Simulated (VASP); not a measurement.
# Y2CdO4 in VASP: single point with PBEsol

Aim: the single point of Y2CdO4 with PBEsol.

Program: VASP 6.6.1. These are calculated values, not measurements. Logs are shortened: lines on timing, memory, paths and dates and some standing lists are left out, and cuts for length are marked.

### Step 1. The cell of the first run

The typed cell holds 7 atoms: a = 6.489 Å, b = 6.489 Å, c = 6.655 Å, α = 143.49°, β = 143.49°, γ = 48.30°.

### Step 2. Single point, PBEsol

Contents of INCAR:

```
PREC = Accurate ; ENCUT = 520
EDIFF = 1E-6 ; ISMEAR = -1
SIGMA = 0.05 ; LREAL = False
LASPH = True ; NELM = 60
ALGO = Normal ; ISIF = 2
LWAVE = False ; LCHARG = False
GGA = PS ; NBANDS = 38
```

Contents of KPOINTS:

```
Automatic mesh
0
Gamma
  6 6 6
```

Contents of POSCAR:

```
Y2CdO4
1.0
   -1.8367590800      1.9212251740      5.9198453974
    1.9150127461     -1.8363882884      5.9219173367
    2.1906735764      2.1841781275     -5.8919624041
Y Cd O
2 1 4
Direct
    0.5576842660      0.5975406212     -0.1372702047
    0.4371889889      0.4770731063      0.1908987347
    0.0049363211      0.0298024413      0.0268132500
   -0.0785464670      0.6081725005      0.4116491732
    0.4265711627      0.1132851435      0.6419685412
    0.8767537899      0.6376525819     -0.1260509956
    0.3970833099      0.1579873176      0.1796669863
```

Potentials or basis: VASP PAW PBE potentials, release 64 (Y_sv, Cd, O).

Run with:

```bash
> cat potpaw_PBE.64/Y_sv/POTCAR potpaw_PBE.64/Cd/POTCAR potpaw_PBE.64/O/POTCAR > POTCAR
> mpirun -np 1 vasp_std > vasp.out
```

OUTCAR:

```text
PREC = Accurate
   ENCUT = 520
   EDIFF = 1E-6
   ISMEAR = -1
   LREAL = False
   LASPH = True
   NELM = 60
   ISIF = 2
   GGA = PS

 ion  position               nearest neighbor table
   1  0.558  0.598  0.863-   6 2.19   4 2.21   7 2.22   7 2.32   4 2.47   5 2.62   3 3.15   3 3.15
                             3 3.21   2 3.28   2 3.51   2 3.84   2 3.84   3 4.01
   2  0.437  0.477  0.191-   7 2.19   5 2.21   6 2.22   6 2.32   5 2.47   4 2.62   3 3.15   3 3.15
                             3 3.21   1 3.28   1 3.51   1 3.84   1 3.84   3 4.01
   3  0.005  0.030  0.027-   4 2.22   5 2.22   4 2.24   5 2.24   6 2.34   7 2.34   2 3.15   1 3.15
                             2 3.15   1 3.15   1 3.21   2 3.21   2 4.01   1 4.01
   4  0.921  0.608  0.412-   1 2.21   3 2.22   3 2.24   1 2.47   2 2.62
   5  0.427  0.113  0.642-   2 2.21   3 2.22   3 2.24   2 2.47   1 2.62
   6  0.877  0.638  0.874-   1 2.19   2 2.22   2 2.32   3 2.34
   7  0.397  0.158  0.180-   2 2.19   1 2.22   1 2.32   3 2.34

  LATTYP: Found a base centered monoclinic cell.
 ALAT       =    24.3934061498
 B/A-ratio  =     0.2176792875
 C/A-ratio  =     0.2728069409
 COS(beta)  =    -0.9732258492

  Lattice vectors:

 A1 = (  -4.0274326564,  -0.2629529535,  11.8118078015)
 A2 = (  -0.2756608303,  -4.0205664159,  11.8138797408)
 A3 = (   2.1906735764,   2.1841781275,  -5.8919624041)

Analysis of symmetry for initial positions (statically):
=====================================================================
 Subroutine PRICEL returns:
 Original cell was already a primitive cell.

 Routine SETGRP: Setting up the symmetry group for a
 base centered monoclinic supercell.

 Subroutine GETGRP returns: Found  1 space group operations
 (whereof  1 operations were pure point group operations)
 out of a pool of  4 trial point group operations.

The static configuration has the point symmetry C_1 .

Analysis of symmetry for dynamics (positions and initial velocities):
=====================================================================
 Subroutine PRICEL returns:
 Original cell was already a primitive cell.

 Routine SETGRP: Setting up the symmetry group for a
 base centered monoclinic supercell.

 Subroutine GETGRP returns: Found  1 space group operations
 (whereof  1 operations were pure point group operations)
 out of a pool of  4 trial point group operations.

The dynamic configuration has the point symmetry C_1 .

 Subroutine INISYM returns: Found  1 space group operations
 (whereof  1 operations are pure point group operations),
 and found     1 'primitive' translations

----------------------------------------------------------------------------------------

                                     Primitive cell

  volume of cell :      99.0618

  direct lattice vectors                    reciprocal lattice vectors
    -1.836759080  1.921225174  5.919845397    -0.021346190  0.244859031  0.082833727
     1.915012746 -1.836388288  5.921917337     0.244794550 -0.021666615  0.082984441
     2.190673576  2.184178128 -5.891962404     0.224591885  0.224241027 -0.003090676

  length of vectors
     6.489172491  6.489121721  6.654690510     0.259370452  0.259384331  0.317387941

  position of ions in fractional coordinates (direct lattice)
     0.557684266  0.597540621  0.862729795
     0.437188989  0.477073106  0.190898735
     0.004936321  0.029802441  0.026813250
     0.921453533  0.608172500  0.411649173
     0.426571163  0.113285144  0.641968541
     0.876753790  0.637652582  0.873949004
     0.397083310  0.157987318  0.179666986

  ion indices of the primitive-cell ions
   primitive index   ion index
                 1           1
                 2           2
                 3           3
                 4           4
                 5           5
                 6           6
                 7           7

----------------------------------------------------------------------------------------

 KPOINTS: Automatic mesh

Automatic generation of k-mesh.
 Grid dimensions read from file:
 generate k-points for:    6    6    6

 Generating k-lattice:

  Cartesian coordinates                     Fractional coordinates (reciprocal lattice)
    -0.003557698  0.040809838  0.013805621     0.166666667  0.000000000  0.000000000
     0.040799092 -0.003611103  0.013830740     0.000000000  0.166666667  0.000000000
     0.037431981  0.037373505 -0.000515113    -0.000000000  0.000000000  0.166666667

  Length of vectors
     0.043228409  0.043230722  0.052897990

  Shift w.r.t. Gamma in fractional coordinates (k-lattice)
     0.000000000  0.000000000  0.000000000

 Subroutine IBZKPT returns following result:
 ===========================================

 Found    112 irreducible k-points:

 Following reciprocal coordinates:
            Coordinates               Weight
  0.000000  0.000000  0.000000      1.000000
  0.166667  0.000000 -0.000000      2.000000
  0.333333  0.000000  0.000000      2.000000
  0.500000  0.000000  0.000000      1.000000
  0.000000  0.166667  0.000000      2.000000
  0.166667  0.166667 -0.000000      2.000000
[... 16 lines left out ...]
  0.333333  0.000000  0.166667      2.000000
  0.500000 -0.000000  0.166667      2.000000
 [... further k-points ...]
   k-points           NKPTS =    112   k-points in BZ     NKDIM =    112   number of bands    NBANDS=     38
   number of dos      NEDOS =    301   number of ions     NIONS =      7
   total plane-waves  NPLWV = 115200
   dimension x,y,z NGX =    48 NGY =   48 NGZ =   50
   dimension x,y,z NGXF=    96 NGYF=   96 NGZF=  100
   ions per type =               2   1   4
   NGX,Y,Z   is equivalent  to a cutoff of  12.30, 12.30, 12.49 a.u.
   NGXF,Y,Z  is equivalent  to a cutoff of  24.59, 24.59, 24.98 a.u.
 SYSTEM =  unknown system
   PREC   = accura    normal or accurate (medium, high low for compatibility)
   ISTART =      0    job   : 0-new  1-cont  2-samecut
   ICHARG =      2    charge: 1-file 2-atom 10-const
   ISPIN  =      1    spin polarized calculation?
   LNONCOLLINEAR =      F non collinear calculations
   LSORBIT =      F    spin-orbit coupling
   LASPH  =      T    aspherical Exc in radial PAW
   ENCUT  =  520.0 eV  38.22 Ry    6.18 a.u.  12.07 12.07 12.37*2*pi/ulx,y,z
   NELM   =     60;   NELMIN=  2; NELMDL= -5     # of ELM steps
   EDIFF  = 0.1E-05   stopping-criterion for ELM
   LREAL  =      F    real-space projection
   EDIFFG = 0.1E-04   stopping-criterion for IOM
   NSW    =      0    number of steps for IOM
   IBRION =     -1    ionic relax: 0-MD 1-quasi-New 2-CG
   NFREE  =      0    steps in history (QN), initial steepest desc. (CG)
   ISIF   =      2    stress and relaxation
   ISYM   =      2    0-nonsym 1-usesym 2-fastsym
   POTIM  = 0.5000    time-step for ionic-motion
   TEBEG  =    0.0;   TEEND  =   0.0 temperature during run
   PSTRESS=    0.0 pullay stress
   NELECT =      58.0000    total number of electrons
   NUPDOWN=      -1.0000    fix difference up-down
   EMIN   =  10.00;   EMAX   =-10.00  energy-range for DOS
   EFERMI =   0.00;   METHOD = LEGACY
   ISMEAR =    -1;   SIGMA  =   0.05  broadening in eV -4-tet -1-fermi 0-gaus
   EFERMI_NEDOS =   21; number of points for ismear=-14 and -15
   IALGO  =     38    algorithm
   IMIX   =      4    mixing-type and parameters
     AMIX     =   0.40;   BMIX     =  1.00
     AMIX_MAG =   1.60;   BMIX_MAG =  1.00
  volume/ion in A,a.u.               =      14.15        95.50
  Fermi-wavevector in a.u.,A,eV,Ry     =   1.369563  2.588099 25.520499  1.875704
  Thomas-Fermi vector in A             =   2.495427
   LORBIT       =      0    0 simple, 1 ext, 2 COOP (PROOUT), +10 PAW based schemes
   GGA     = PS    functional components
   LHFCALC =     F    Hartree Fock is set to
   AEXX    =    0.0000 exact exchange contribution
   IVDW    =     0    specifies the selected vdW correction
   LEPSILON=     F    determine dielectric tensor
   LRPA    =     F    only Hartree local field effects (RPA)
 non-spin polarized calculation
  energy-cutoff  :      520.00
  volume of cell :       99.06
 maximum number of plane-waves:      2686
   NGX = 25   NGY = 25   NGZ = 25

 number of electron      58.0000002 magnetization

 Free energy of the ion-electron system (eV)
  ---------------------------------------------------
  ext. energy  EPLUGINS =         0.00000000
  ---------------------------------------------------
  free energy    TOTEN  =       -54.39995909 eV

  energy without entropy =      -54.39995909  energy(sigma->0) =      -54.39995909

 E-fermi :   3.4621     XC(G=0): -10.9545

 val. band max:        2.2837874126   @ k =  -0.0000  -0.0000   0.3333
 cond. band min:       4.5120477304   @ k =   0.0000   0.0000   0.0000
 fundamental gap:      2.2282603178
 Fermi energy:         3.4621285637

 k-point     1 :       0.0000    0.0000    0.0000
  band No.  band energies     occupation
      1     -38.2335      2.00000
      2     -38.1607      2.00000
      3     -19.1346      2.00000
      4     -18.5234      2.00000
      5     -18.3305      2.00000
      6     -18.2792      2.00000
[... 30 lines left out ...]
     37       9.4926      0.00000
     38       9.9263      0.00000

 k-point     2 :       0.1667    0.0000   -0.0000
  band No.  band energies     occupation
      1     -38.2299      2.00000
      2     -38.1610      2.00000
      3     -19.1347      2.00000
      4     -18.6074      2.00000
      5     -18.3951      2.00000
      6     -18.2974      2.00000
[... 30 lines left out ...]
     37       9.3089      0.00000
     38       9.8014      0.00000
[... 859 lines left out ...]
     37       9.5853      0.00000
     38       9.7714      0.00000

 k-point    24 :       0.5000   -0.0000    0.1667
  band No.  band energies     occupation
      1     -38.2154      2.00000
      2     -38.1655      2.00000
      3     -19.1136      2.00000
      4     -18.8630      2.00000
      5     -18.4983      2.00000
      6     -18.3877      2.00000
[... 30 lines left out ...]
     37       9.5038      0.00000
     38       9.8240      0.00000

 [... further k-points ...]

------------------------ aborting loop because EDIFF is reached ----------------------------------------

  FORCE on cell =-STRESS in cart. coord.  units (eV):
  Direction    XX          YY          ZZ          XY          YZ          ZX
  --------------------------------------------------------------------------------------
  -------------------------------------------------------------------------------------
  Total        0.3896515      0.3878376      0.2885085      0.0358299      0.0212531      0.0215030
  in kB        6.3020354      6.2726984      4.6661966      0.5794958      0.3437366      0.3477798
  external PRESSURE =       5.7469768 kB  Pullay stress =       0.0000000 kB

 VOLUME and BASIS-vectors are now :
 -----------------------------------------------------------------------------
  energy-cutoff  :      520.00
  volume of cell :       99.06
      direct lattice vectors                 reciprocal lattice vectors
    -1.836759080  1.921225174  5.919845397    -0.021346190  0.244859031  0.082833727
     1.915012746 -1.836388288  5.921917337     0.244794550 -0.021666615  0.082984441
     2.190673576  2.184178128 -5.891962404     0.224591885  0.224241027 -0.003090676

 POSITION                                       TOTAL-FORCE (eV/Angst)
 -----------------------------------------------------------------------------------
      2.00993      1.85848      1.75682        -0.000830     -0.001188      0.003703
      0.52879      0.38080      4.28851         0.001045      0.000843     -0.003761
      0.10674      0.01332      0.04773        -0.027268      0.027199      0.000259
      0.37396      1.55259      6.63099         0.011546     -0.039560      0.047043
      0.83978      2.01368     -0.58635         0.039627     -0.011525     -0.047535
      1.52526      2.42232      3.81710        -0.020149      0.003998     -0.042675
     -0.03321      0.86519      2.22767        -0.003971      0.020232      0.042966
 -----------------------------------------------------------------------------------
    total drift:                                0.000142     -0.000004     -0.000025

  FREE ENERGIE OF THE ION-ELECTRON SYSTEM (eV)
  ---------------------------------------------------
  free  energy   TOTEN  =       -54.3999590937 eV

  energy  without entropy=      -54.3999590937  energy(sigma->0) =      -54.39995909
```

It took 16 min on 1 thread of Intel Xeon Platinum 8375C at 2.90GHz (Ice Lake), shared host; peak memory 0.61 GiB.

What came out:

| Property | Result |
| --- | --- |
| Free energy | -54.4000 eV |
| Pressure | 0.6 GPa |
| Largest force | 0.063 eV/Å |
| Band gap on the k mesh | 2.23 eV (least direct gap 3.22 eV) |

Forces in eV/Å, atoms in the order of the input:
```
Y   -0.001 -0.001  0.004
Y    0.001  0.001 -0.004
Cd  -0.027  0.027  0.000
O    0.012 -0.040  0.047
O    0.040 -0.012 -0.048
O   -0.020  0.004 -0.043
O   -0.004  0.020  0.043
```

Levels at points of the mesh, in eV from the valence-band top:
```tsv
k point	band 27	band 28	band 29	band 30	band 31	band 32
(0.00, 0.00, 0.00)	-1.47	-1.14	-1.01	2.23	4.05	5.17
(0.50, 0.00, 0.00)	-1.31	-1.06	-0.10	3.80	4.22	4.50
(0.00, 0.50, 0.00)	-1.31	-1.07	-0.10	3.80	4.22	4.50
(0.50, 0.50, 0.00)	-1.43	-1.43	-0.05	3.70	4.47	5.31
(0.00, 0.00, 0.50)	-1.31	-0.51	-0.20	3.29	3.75	5.12
(0.50, 0.00, 0.50)	-1.18	-0.90	-0.56	3.82	4.34	4.79
(0.00, 0.50, 0.50)	-1.18	-0.90	-0.56	3.82	4.34	4.79
(0.50, 0.50, 0.50)	-1.23	-1.05	-0.95	3.65	4.69	4.88
```

Caveat: the PAW data sets were made with another functional, which shifts forces and pressure a little. A k mesh can miss the band edges.
